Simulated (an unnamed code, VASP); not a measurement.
## One calculation of Si, two programs

Contents of POSCAR:

```
Si
1.0
    2.4440000000      0.0000000000      0.0000000000
   -1.2220000000      2.1165660868      0.0000000000
    0.0000000000      0.0000000000      4.1520000000
Si
2
Direct
    0.3333330000      0.6666670000      0.2500000000
    0.6666670000      0.3333330000      0.7500000000
```

Contents of INCAR.step1:

```
SYSTEM = Si
PREC = Accurate ; ENCUT = 600
ISMEAR = 1 ; SIGMA = 0.1
LREAL = .FALSE. ; LASPH = .TRUE.
NELM = 80 ; GGA = PE
ALGO = Normal ; EDIFF = 1E-4
LWAVE = .TRUE. ; LCHARG = .FALSE.
```

Contents of INCAR.step2:

```
SYSTEM = Si
PREC = Accurate ; ENCUT = 600
EDIFF = 1E-6 ; ISMEAR = 1
SIGMA = 0.1 ; LREAL = .FALSE.
LASPH = .TRUE. ; NELM = 80
ALGO = Normal ; ISIF = 3
LWAVE = .FALSE. ; LCHARG = .FALSE.
METAGGA = R2SCAN ; LMIXTAU = .TRUE.
IBRION = 2 ; NSW = 80
EDIFFG = -0.03 ; ISTART = 1
```

File KPOINTS:

```
regular mesh
0
G
  13 13 7
  0 0 0
```

Input for the unnamed code:

```yaml
crystal:
  lattice:
    - [2.444, 0.0, 0.0]
    - [-1.2219999999999995, 2.116566086849168, 0.0]
    - [0.0, 0.0, 4.152]
  atoms:
    - { symbol: Si, position: [0.333333, 0.666667, 0.25] }
    - { symbol: Si, position: [0.666667, 0.333333, 0.75] }
kpoints:
  mp_grid:
    grid: [13, 13, 7]
hamiltonian:
  xc: r2scan
  dispersion: none
scf:
  occupations:
    method: cold
relax:
  f_tol: 0.03
  cell: {}
```

Alike in both runs: task relaxation of cell and atoms; functional r2SCAN; k mesh 13 × 13 × 7; no spin polarisation.

|  | VASP | unnamed code |
| --- | --- | --- |
| version | VASP 6.6.1 | unnamed code |
| potentials or method | VASP PAW PBE potentials, release 64 (Si) | plane waves, PAW |
| plane-wave cutoff (eV) | 600 | 500 |
| occupations | methfessel-paxton of order 1, width 0.1 eV | cold |
| valence electrons in the cell | 8 | 8 |

The unnamed code gave:

| Item | Value |
| --- | --- |
| relaxed volume (Å³/atom) | 13.70 |
| relaxed cell length with the largest relative difference (Å) | 4.605 |

Question: What did VASP give for the same quantities?

Answer: Relaxed volume (Å³/atom): 13.69; relaxed cell length with the largest relative difference (Å): 4.492.

VASP's potentials were made for PBE, not for r2SCAN. The unnamed code's warnings: structure snapped to symmetry.

Noted on VASP's run: the volume moved by over 15 %.
